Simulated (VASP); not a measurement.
# In3GaP4 (I-42m) in VASP: further runs, part 2 of 2

VASP 6.6.1. The steps go on from the part before.

### 4 Single point, PBE (volume changed by +6%)

INCAR

```
PREC = Accurate
ENCUT = 520
EDIFF = 1E-6
ISMEAR = 0
SIGMA = 0.01
LREAL = F
LASPH = T
NELM = 80
ALGO = Normal
ISIF = 2
LWAVE = F
LCHARG = T
GGA = PE
LELF = T
LVHAR = T
NBANDS = 46
```

KPOINTS

```
Automatic mesh
0
Gamma
  6 6 6
```

POSCAR

```
In3GaP4
1.0
   -2.9799052214      2.9799052214      5.9504714267
    2.9799052214     -2.9799052214      5.9504714267
    2.9799052214      2.9799052214     -5.9504714267
Ga P In
1 4 3
Direct
    0.0000000000      0.0000000000      0.0000000000
    0.3563799063      0.3563799063      0.4733745763
    0.1169946699      0.6436200937      0.0000000000
    0.8830053301      0.8830053301      0.5266254237
    0.6436200937      0.1169946699      0.0000000000
    0.7500000000      0.2500000000      0.5000000000
    0.5000000000      0.5000000000      0.0000000000
    0.2500000000      0.7500000000      0.5000000000
```

On the command line:

```console
$ cat potpaw_PBE.64/Ga_d/POTCAR potpaw_PBE.64/P/POTCAR potpaw_PBE.64/In_d/POTCAR > POTCAR
$ mpirun -np 1 vasp_std > vasp.out
```

Wall time 5 min (1 thread of AMD EPYC 9R45 (Zen 5), shared host); peak memory 0.51 GiB.

The run converged. Its results:

| Property | Result |
| --- | --- |
| Free energy | -34.1469 eV |
| Pressure | -3.2 GPa |
| Largest force | 0.032 eV/Å |
| Band gap on the k mesh | 0.30 eV, direct |

Forces on the atoms (eV/Å):
```
Ga   0.000  0.000  0.000
P    0.015  0.015  0.024
P   -0.015  0.015 -0.024
P   -0.015 -0.015  0.024
P    0.015 -0.015 -0.024
In   0.000  0.000  0.000
In   0.000  0.000  0.000
In   0.000  0.000  0.000
```

Levels at points of the mesh, in eV from the valence-band top:
```csv
k point,band 33,band 34,band 35,band 36,band 37,band 38,band 39,band 40
"(0.00, 0.00, 0.00)",-2.03,-0.03,0.00,0.00,0.30,1.89,2.11,3.98
"(0.50, 0.00, 0.00)",-1.68,-1.63,-0.99,-0.89,2.70,3.01,3.12,3.42
"(0.50, 0.50, 0.00)",-0.88,-0.82,-0.78,-0.69,1.15,1.36,2.52,3.01
"(0.50, 0.50, 0.50)",-1.36,-1.36,-1.13,-1.13,1.93,1.93,2.07,2.17
```

Caveat: spin-orbit coupling is left out, which moves the levels of the heavy elements.

### 5 Single point, r2SCAN (volume changed by +6%)

POSCAR

```
In3GaP4
1.0
   -2.9536645758      2.9536645758      5.8974747911
    2.9536645758     -2.9536645758      5.8974747911
    2.9536645758      2.9536645758     -5.8974747911
Ga P In
1 4 3
Direct
    0.0000000000      0.0000000000      0.0000000000
    0.3558855512      0.3558855512      0.4726534091
    0.1167678579      0.6441144488      0.0000000000
    0.8832321421      0.8832321421      0.5273465909
    0.6441144488      0.1167678579      0.0000000000
    0.7500000000      0.2500000000      0.5000000000
    0.5000000000      0.5000000000      0.0000000000
    0.2500000000      0.7500000000      0.5000000000
```

INCAR.step1

```
  PREC = Accurate
  ENCUT = 520
  ISMEAR = 0
  SIGMA = 0.01
  LREAL = False
  LASPH = True
  NELM = 100
  NBANDS = 46
  GGA = PE
  ALGO = Normal
  EDIFF = 1E-4
  LWAVE = True
  LCHARG = False
```

INCAR.step2

```
  PREC = Accurate
  ENCUT = 520
  EDIFF = 1E-6
  ISMEAR = 0
  SIGMA = 0.01
  LREAL = False
  LASPH = True
  NELM = 100
  ALGO = Normal
  ISIF = 2
  LWAVE = False
  LCHARG = True
  METAGGA = R2SCAN
  LMIXTAU = True
  LELF = True
  LVHAR = True
  NBANDS = 46
  ISTART = 1
```

KPOINTS is that of step 4.

Potentials or basis: VASP PAW PBE potentials, release 64 (Ga_d, P, In_d).

On the command line:

```console
$ cat potpaw_PBE.64/Ga_d/POTCAR potpaw_PBE.64/P/POTCAR potpaw_PBE.64/In_d/POTCAR > POTCAR
$ cp INCAR.step1 INCAR
$ mpirun -np 1 vasp_std > vasp.out
$ cp INCAR.step2 INCAR
$ mpirun -np 1 vasp_std > vasp.out
```

OUTCAR:

```text
PREC = Accurate
   ENCUT = 520
   EDIFF = 1E-6
   ISMEAR = 0
   LREAL = False
   LASPH = True
   NELM = 100
   ISIF = 2
   METAGGA = R2SCAN
   ISTART = 1

 ion  position               nearest neighbor table
   1  0.000  0.000  0.000-   2 2.43   3 2.43   4 2.43   5 2.43
   2  0.356  0.356  0.473-   1 2.43   6 2.60   8 2.60   7 2.62
   3  0.117  0.644  0.000-   1 2.43   8 2.60   6 2.60   7 2.62
   4  0.883  0.883  0.527-   1 2.43   6 2.60   8 2.60   7 2.62
   5  0.644  0.117  0.000-   1 2.43   6 2.60   8 2.60   7 2.62
   6  0.750  0.250  0.500-   2 2.60   3 2.60   4 2.60   5 2.60
   7  0.500  0.500  0.000-   4 2.62   3 2.62   5 2.62   2 2.62
   8  0.250  0.750  0.500-   2 2.60   4 2.60   5 2.60   3 2.60

  LATTYP: Found a body centered tetragonal cell.
 ALAT       =     5.9073291516
 C/A-ratio  =     1.9966636833

  Lattice vectors:

 A1 = (  -2.9536645758,   2.9536645758,   5.8974747911)
 A2 = (   2.9536645758,  -2.9536645758,   5.8974747911)
 A3 = (   2.9536645758,   2.9536645758,  -5.8974747911)

Analysis of symmetry for initial positions (statically):
=====================================================================
 Subroutine PRICEL returns:
 Original cell was already a primitive cell.

 Routine SETGRP: Setting up the symmetry group for a
 body centered tetragonal supercell.

 Subroutine GETGRP returns: Found  8 space group operations
 (whereof  8 operations were pure point group operations)
 out of a pool of 16 trial point group operations.

The static configuration has the point symmetry D_2d.

Analysis of symmetry for dynamics (positions and initial velocities):
=====================================================================
 Subroutine PRICEL returns:
 Original cell was already a primitive cell.

[... 141 lines left out ...]
  Fermi-wavevector in a.u.,A,eV,Ry     =   1.153549  2.179892 18.104948  1.330676
  Thomas-Fermi vector in A             =   2.290192
   LORBIT       =      0    0 simple, 1 ext, 2 COOP (PROOUT), +10 PAW based schemes
   METAGGA = R2SCAN    functional components
   LHFCALC =     F    Hartree Fock is set to
   AEXX    =    0.0000 exact exchange contribution
   IVDW    =     0    specifies the selected vdW correction
   LEPSILON=     F    determine dielectric tensor
   LRPA    =     F    only Hartree local field effects (RPA)
 non-spin polarized calculation
 Gauss-broadening in eV      SIGMA  =   0.01
  energy-cutoff  :      520.00
  volume of cell :      205.80
 maximum number of plane-waves:      5571
 NGX is ok and might be reduce to    54
   NGX = 27   NGY = 27   NGZ = 27

 number of electron      71.9999999 magnetization

 Free energy of the ion-electron system (eV)
  ---------------------------------------------------
  ext. energy  EPLUGINS =         0.00000000
  ---------------------------------------------------
  free energy    TOTEN  =      -118.12409189 eV

  energy without entropy =     -118.12409189  energy(sigma->0) =     -118.12409189

 E-fermi :   4.2565     XC(G=0):  -9.6942

 val. band max:        4.1474476824   @ k =   0.0000   0.0000   0.0000
 cond. band min:       5.0297622838   @ k =   0.0000   0.0000   0.0000
 fundamental gap:      0.8823146015
 Fermi energy:         4.2564971039

 k-point     1 :       0.0000    0.0000    0.0000
  band No.  band energies     occupation
      1     -10.7574      2.00000
      2     -10.7537      2.00000
      3     -10.7537      2.00000
      4     -10.6570      2.00000
      5     -10.6554      2.00000
      6     -10.4923      2.00000
[... 1165 lines left out ...]
     45       9.0443      0.00000
     46       9.4785      0.00000

 [... further k-points ...]

------------------------ aborting loop because EDIFF is reached ----------------------------------------

  FORCE on cell =-STRESS in cart. coord.  units (eV):
  Direction    XX          YY          ZZ          XY          YZ          ZX
  --------------------------------------------------------------------------------------
  -------------------------------------------------------------------------------------
  Total       -4.8758173     -4.8758173     -4.8740111      0.0000000      0.0000000      0.0000000
  in kB      -37.9585465    -37.9585465    -37.9444848      0.0000000      0.0000000      0.0000000
  external PRESSURE =     -37.9538593 kB  Pullay stress =       0.0000000 kB

 VOLUME and BASIS-vectors are now :
 -----------------------------------------------------------------------------
  energy-cutoff  :      520.00
  volume of cell :      205.80
      direct lattice vectors                 reciprocal lattice vectors
    -2.953664576  2.953664576  5.897474791     0.000000000  0.169281239  0.084782050
     2.953664576 -2.953664576  5.897474791     0.169281239  0.000000000  0.084782050
     2.953664576  2.953664576 -5.897474791     0.169281239  0.169281239  0.000000000

 POSITION                                       TOTAL-FORCE (eV/Angst)
 -----------------------------------------------------------------------------------
      0.00000      0.00000      0.00000         0.000000      0.000000      0.000000
      1.39606      1.39606      1.41019         0.016094      0.016094      0.026420
      1.55760     -1.55760      4.48728        -0.016094      0.016094     -0.026420
      1.55760      1.55760      7.30767        -0.016094     -0.016094      0.026420
     -1.55760      1.55760      4.48728         0.016094     -0.016094     -0.026420
     -0.00000      2.95366      2.94874         0.000000      0.000000      0.000000
      0.00000      0.00000      5.89747         0.000000      0.000000      0.000000
      2.95366     -0.00000      2.94874         0.000000      0.000000      0.000000
 -----------------------------------------------------------------------------------
    total drift:                               -0.000002     -0.000002      0.000077

  FREE ENERGIE OF THE ION-ELECTRON SYSTEM (eV)
  ---------------------------------------------------
  free  energy   TOTEN  =      -118.1240918859 eV

  energy  without entropy=     -118.1240918859  energy(sigma->0) =     -118.12409189
```

OUTCAR.step1:

```text
PREC = Accurate
   ENCUT = 520
   ISMEAR = 0
   LREAL = False
   LASPH = True
[... 1421 lines left out ...]
     -1.55760      1.55760      4.48728         0.028461     -0.028461     -0.032345
     -0.00000      2.95366      2.94874        -0.000000      0.000000     -0.000000
      0.00000      0.00000      5.89747        -0.000000      0.000000     -0.000000
      2.95366     -0.00000      2.94874        -0.000000      0.000000     -0.000000
 -----------------------------------------------------------------------------------
    total drift:                                0.000005      0.000005      0.000003

  FREE ENERGIE OF THE ION-ELECTRON SYSTEM (eV)
  ---------------------------------------------------
  free  energy   TOTEN  =       -34.2335143364 eV

  energy  without entropy=      -34.2335143364  energy(sigma->0) =      -34.23351434
```

Wall time 37 min (1 thread of Oxide Virtual Turin-like, shared host); peak memory 0.55 GiB.

What came out:

| Item | Value |
| --- | --- |
| Free energy | -118.1241 eV |
| Pressure | -3.8 GPa |
| Largest force | 0.035 eV/Å |
| Band gap on the k mesh | 0.88 eV, direct |

Forces in eV/Å, atoms in the order of the input:
```
Ga   0.000  0.000  0.000
P    0.016  0.016  0.026
P   -0.016  0.016 -0.026
P   -0.016 -0.016  0.026
P    0.016 -0.016 -0.026
In   0.000  0.000  0.000
In   0.000  0.000  0.000
In   0.000  0.000  0.000
```

Caveat: the PAW data sets were made with another functional, which shifts forces and pressure a little; spin-orbit coupling is left out, which moves the levels of the heavy elements.

### 6 Overview

| level | cell | gap on the mesh (eV) | pressure (GPa) | largest force (eV/Å) |
| --- | --- | --- | --- | --- |
| PBE | a = 7.151 Å, angles 131.8, 131.8, 70.6°, 8 atoms | 0.64 | 0.0 | - |
| PBE | a = 7.222 Å, angles 131.8, 131.8, 70.6°, 8 atoms | 0.47 | -1.7 | 0.02 |
| PBE | a = 7.292 Å, angles 131.8, 131.8, 70.6°, 8 atoms | 0.30 | -3.2 | 0.03 |
| r2SCAN | a = 7.227 Å, angles 131.8, 131.8, 70.6°, 8 atoms | 0.88 | -3.8 | 0.03 |

Alike in all rows: task single point; potentials or basis VASP PAW PBE potentials, release 64 (Ga_d, P, In_d); no spin polarisation; k mesh 6 × 6 × 6; cutoff (eV) 520; smearing gaussian 0.01 eV.

Caveats: spin-orbit coupling is left out, which moves the levels of the heavy elements; the PAW data sets were made with another functional, which shifts forces and pressure a little (some runs).

Total energies depend on the potentials used, so only differences within one code and one set of settings carry meaning.
